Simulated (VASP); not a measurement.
Set up this calculation in VASP 6.6.1, as the native input.

* Task: single point
* Functional: PBE
* Potentials or basis: VASP PAW PBE potentials, release 64 (Ti_sv)
* Cutoff: 520 eV
* k mesh: 8 × 8 × 8
* Occupations: gaussian, width 0.1 eV
* Spin: no spin polarisation
* Dipole correction: no
* Further INCAR settings: ALGO = Fast; EDIFF = 1e-06; NBANDS = 12

The structure of Ti lies in POSCAR:

```
Ti
1.0
    0.0000000000      2.1105960111      2.1105960111
    2.1105960111      0.0000000000      2.1105960111
    2.1105960111      2.1105960111      0.0000000000
Ti
1
Direct
    0.0000000000      0.0000000000      0.0000000000
```

This isn't the form of Ti at room conditions, which is hcp.

The input as run:

INCAR

```
SYSTEM = Ti
  PREC = Accurate
  ENCUT = 520
  EDIFF = 1E-6
  ISMEAR = 0
  SIGMA = 0.1
  LREAL = .False.
  LASPH = .True.
  NELM = 100
  ALGO = Fast
  ISIF = 2
  LWAVE = .False.
  LCHARG = .False.
  GGA = PE
  NBANDS = 12
```

KPOINTS

```
regular mesh
0
Gamma
  8 8 8
  0 0 0
```

Potentials or basis: VASP PAW PBE potentials, release 64 (Ti_sv).

The run is started by

```sh
$ cat potpaw_PBE.64/Ti_sv/POTCAR > POTCAR
$ mpirun -np 1 vasp_std > vasp.out
```

Results of the run:

```json
{
  "Pressure": "-7.4 GPa",
  "Band gap on the k mesh": "zero (bands 6 and 7 overlap by 1.17 eV)"
}
```

Caveat: the cell stands under tension.

Run time: 9.7 s on 1 thread of Intel(R) Xeon(R) Platinum 8259CL CPU @ 2.50GHz (Skylake/Cascade Lake), with other jobs on the host, peak memory 0.13 GiB.
